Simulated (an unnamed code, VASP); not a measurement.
CsH: VASP beside the unnamed code

POSCAR

```
CsH
1.0
   -0.0797000000      3.1880000000      3.1880000000
    3.1083000000      0.0000000000      3.1083000000
    3.1880000000      3.1880000000     -0.0797000000
Cs H
1 1
Direct
    0.0000000000      0.0000000000      0.0000000000
    0.5000000000      0.5000000000      0.5000000000
```

File INCAR.step1:

```
SYSTEM = CsH
PREC = Accurate
ENCUT = 520
ISMEAR = 0
SIGMA = 0.05
LREAL = .False.
LASPH = .True.
NELM = 80
NBANDS = 12
GGA = PE
ALGO = Normal
EDIFF = 1E-4
LWAVE = .True.
LCHARG = .False.
```

INCAR.step2

```
SYSTEM = CsH
PREC = Accurate
ENCUT = 520
EDIFF = 1E-7
ISMEAR = 0
SIGMA = 0.05
LREAL = .False.
LASPH = .True.
NELM = 80
ALGO = Normal
ISIF = 2
LWAVE = .False.
LCHARG = .True.
METAGGA = R2SCAN
LMIXTAU = .True.
LELF = .True.
LVHAR = .True.
NBANDS = 12
ISTART = 1
```

File KPOINTS:

```
regular mesh
0
Gamma
  6 6 6
  0 0 0
```

Input for the unnamed code:

```yaml
crystal:
  lattice:
    - [-0.0797, 3.188, 3.188]
    - [3.1083, 0.0, 3.1083]
    - [3.188, 3.188, -0.0797]
  atoms:
    - { symbol: Cs, position: [0.0, 0.0, 0.0] }
    - { symbol: H, position: [0.5, 0.5, 0.5] }
basis:
  ecutwfc: 500
kpoints:
  mp_grid: { grid: [6, 6, 6] }
hamiltonian:
  xc: r2scan
scf:
  occupations: { method: gaussian, width: 0.05 }
output:
  forces: true
  stress: true
  eigenvalues: true
  write_density: true
  write_potential: true
  elf: true
  volumetric_format: npy
```

Change from the starting cell: strain -0.0500 x Voigt [0, 0, 0, 0, 1, 0], atoms carried along.

Alike in both runs: task single point; functional r2SCAN; k mesh 6 × 6 × 6; occupations gaussian, width 0.05 eV; no spin polarisation.

|  | VASP | unnamed code |
| --- | --- | --- |
| version | VASP 6.6.1 | unnamed code |
| potentials or method | VASP PAW PBE potentials, release 64 (Cs_sv, H) | scalar-relativistic, plane waves, PAW |
| plane-wave cutoff (eV) | 520 | 500 |
| valence electrons in the cell | 10 | 10 |

|  | VASP | unnamed code | unnamed code less VASP |
| --- | --- | --- | --- |
| gap on the k mesh at the Fermi level (eV) | 2.65 | 2.67 | +0.018 |
| least direct gap on the mesh (eV) | 2.65 | 2.67 | +0.018 |
| pressure (GPa) | 0.0 | 0.0 | -0.03 |
| traceless stress, the component that is largest in VASP (GPa) | 0.23 | 0.23 | -0.001 |

VASP's potentials were made for PBE, not for r2SCAN.

Spin-orbit coupling is off throughout.

Time and hardware:

|  | VASP | unnamed code |
| --- | --- | --- |
| wall time | not given | 7.4 s |
| run on | 1 core | 1 thread |
| processor | AMD EPYC 7R13 (Zen 3) | Arm Neoverse V1 |
| launch command | `mpirun -np 1 vasp_std > vasp.out` | `dft run input.yaml --threads 1 --pin off --max-ram 2560MiB --backend cpu --events-out ev --progress --plain --runs-dir out` |

Each run was timed once on a shared host, so it is rough. A run may also have computed things that aren't shown. The unnamed code was a development build. These times show the scale of the cost.
